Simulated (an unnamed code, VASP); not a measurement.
**Two plane-wave programs on Na3Sc**

```
CELL_PARAMETERS angstrom
5.02839 0.00000 0.00000
0.00000 5.02839 0.00000
0.00000 0.00000 5.02839
ATOMIC_POSITIONS crystal
Na 0.00000 0.50000 0.50000
Na 0.50000 0.00000 0.50000
Na 0.50000 0.50000 0.00000
Sc 0.00000 0.00000 0.00000
```

Alike in both runs: functional PBE; k mesh 10 × 10 × 10; occupations gaussian, width 0.1 eV; no spin polarisation.

The unnamed code relaxed the structure, and its values are those at the end. VASP's run is a single point on that final structure, the one shown.

|  | VASP | unnamed code |
| --- | --- | --- |
| version | VASP 6.6.1 | unnamed code |
| potentials or method | VASP PAW PBE potentials, release 64 (Na_pv, Sc_sv) | scalar-relativistic, plane waves, PAW |
| plane-wave cutoff (eV) | 520 | 420 |
| valence electrons in the cell | 32 | 38 |

|  | VASP | unnamed code | unnamed code less VASP |
| --- | --- | --- | --- |
| gap on the k mesh at the Fermi level (eV) | none | none | - |
| pressure (GPa) | 0.0 | 0.0 | 0.00 |

A gap of «none» marks a metal or a gap that the smearing closes. The functional is the same, so the differences come from potentials, cutoffs and numerics. VASP's potentials hold 32 valence electrons a cell and the unnamed code's 38, so a difference there can come from the potentials and not from the codes.

Time and hardware:

|  | unnamed code | VASP |
| --- | --- | --- |
| wall time | 8.3 s | not given |
| run on | 1 thread | 1 core |
| processor | Intel Xeon 6975P-C (Granite Rapids) | virtual AMD Turin |
| launch command | `dft run input.yaml --threads 1 --pin off --max-ram 2560MiB --backend cpu --events-out ev --progress --plain --runs-dir out` | `mpirun -np 1 vasp_std > vasp.out` |

Each run was timed once on a host shared with other jobs, which can slow it. The unnamed code's time covers its whole relaxation, of 2 steps. The unnamed code was a development build. These times show the scale of the cost.
